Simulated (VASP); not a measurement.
Write the native input for VASP 6.6.1 that does the following.

* Task: electric field gradients
* Functional: LDA
* Potentials or basis: VASP PAW LDA potentials, release 64 (Ba_sv, O)
* Cutoff: 520 eV
* k mesh: 8 × 8 × 8
* Occupations: fermi-dirac, width 0.02 eV
* Spin: no spin polarisation
* Dipole correction: no
* Further INCAR settings: ALGO = Normal; EDIFF = 1e-08; NBANDS = 15

The structure of BaO lies in POSCAR:

```
BaO
1.0
    0.0000000000      2.8050000000      2.7500000000
    2.8050000000      0.0000000000      2.7500000000
    2.8050000000      2.8050000000      0.0000000000
Ba O
1 1
Direct
    0.0000000000      0.0000000000      0.0000000000
    0.5000000000      0.5000000000      0.5000000000
```

This cell differs from its parent crystal: equal xx and yy strain of +2 %.

One way to write it, as run:

INCAR

```
SYSTEM = BaO
  PREC = Accurate
  ENCUT = 520
  EDIFF = 1E-8
  ISMEAR = -1
  SIGMA = 0.02
  LREAL = .FALSE.
  LASPH = .TRUE.
  NELM = 120
  ALGO = Normal
  ISIF = 2
  LWAVE = .FALSE.
  LCHARG = .FALSE.
  GGA = CA
  LEFG = .TRUE.
  NBANDS = 15
  GGA_COMPAT = .FALSE.
```

KPOINTS

```
regular mesh
0
G
  8 8 8
  0 0 0
```

Potentials or basis: VASP PAW LDA potentials, release 64 (Ba_sv, O).

Launch:

```sh
$ cat potpaw_LDA.64/Ba_sv/POTCAR potpaw_LDA.64/O/POTCAR > POTCAR
$ mpirun -np 1 vasp_std > vasp.out
```

Results of the run:

The pressure is -3.7 GPa and the band gap on the k mesh is 1.76 eV, direct.

Caveat: the cell differs from its parent crystal (equal xx and yy strain of +2 %); without QUAD_EFG the Cq values of the log hold for a quadrupole moment of 1 mb, not for the nuclei; spin-orbit coupling is left out, which moves the levels of the heavy elements.

Run time: 22 s on 1 thread of Intel(R) Xeon(R) Platinum 8559C (Emerald Rapids), with other jobs on the host, peak memory 0.17 GiB.
